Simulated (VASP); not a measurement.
**YS: electric field gradients with LDA**

The system is YS.

```
Y S
1.0
    -0.02744    2.72993    2.72993
     2.72993   -0.02744    2.72993
     2.72993    2.72993   -0.02744
Y S
1 1
Direct
  0.50000 0.50000 0.50000
  0.00000 0.00000 0.00000
```

This cell differs from its parent crystal: equal xy, yz and zx shear strains of -1 %.

```
Program                : VASP 6.6.1
Task                   : electric field gradients
Functional             : LDA
Potentials or basis    : VASP PAW LDA potentials, release 64 (Y_sv, S)
Cutoff                 : 400 eV
k mesh                 : 8 × 8 × 8
Occupations            : fermi-dirac, width 0.01 eV
Spin                   : no spin polarisation
Dipole correction      : no
Further INCAR settings : ALGO = Normal; EDIFF = 1e-08; NBANDS = 16
```

```json
{
 "Pressure": "-3.8 GPa",
 "Band gap on the k mesh": "zero (an odd number of electrons rules out a gap without spin polarisation)",
 "Largest electric field gradient by atom": "Y +1.5; S -2.0 V/Å²"
}
```

Stress tensor (GPa, compression positive):
```
-3.77  0.28  0.28
 0.28 -3.77  0.28
 0.28  0.28 -3.77
```

Levels at points of the mesh, in eV from the Fermi level:
| k point | band 4 | band 5 | band 6 | band 7 | band 8 | band 9 | band 10 | band 11 | band 12 | band 13 |
| --- | --- | --- | --- | --- | --- | --- | --- | --- | --- | --- |
| (0.00, 0.00, 0.00) | -23.14 | -14.99 | -3.35 | -3.35 | -3.28 | -0.25 | -0.25 | -0.09 | 0.65 | 0.65 |
| (0.50, 0.00, 0.00) | -23.18 | -13.66 | -7.08 | -5.23 | -5.14 | 2.10 | 2.62 | 2.68 | 2.89 | 5.92 |
| (0.50, 0.50, 0.00) | -23.27 | -14.35 | -5.44 | -4.07 | -4.00 | -2.34 | 1.90 | 3.15 | 3.81 | 3.82 |
| (0.50, 0.50, 0.50) | -23.19 | -13.64 | -7.07 | -5.27 | -5.27 | 2.05 | 2.74 | 2.83 | 2.83 | 5.94 |

Electric field gradients, principal values (V/Å²):
| atom | least | middle | greatest (by size) |
| --- | --- | --- | --- |
| 1 Y | -0.774 | -0.774 | 1.548 |
| 2 S | 0.981 | 0.981 | -1.962 |

Wall time 29 s on 1 thread of Intel Xeon 8481C (shared host), peak memory 0.17 GiB.

Caveat: the cell differs from its parent crystal (equal xy, yz and zx shear strains of -1 %); the cell stands under tension; without QUAD_EFG the Cq values of the log hold for a quadrupole moment of 1 mb, not for the nuclei; an odd number of electrons without spin polarisation forces a metal; a magnetic or distorted state may lie lower.
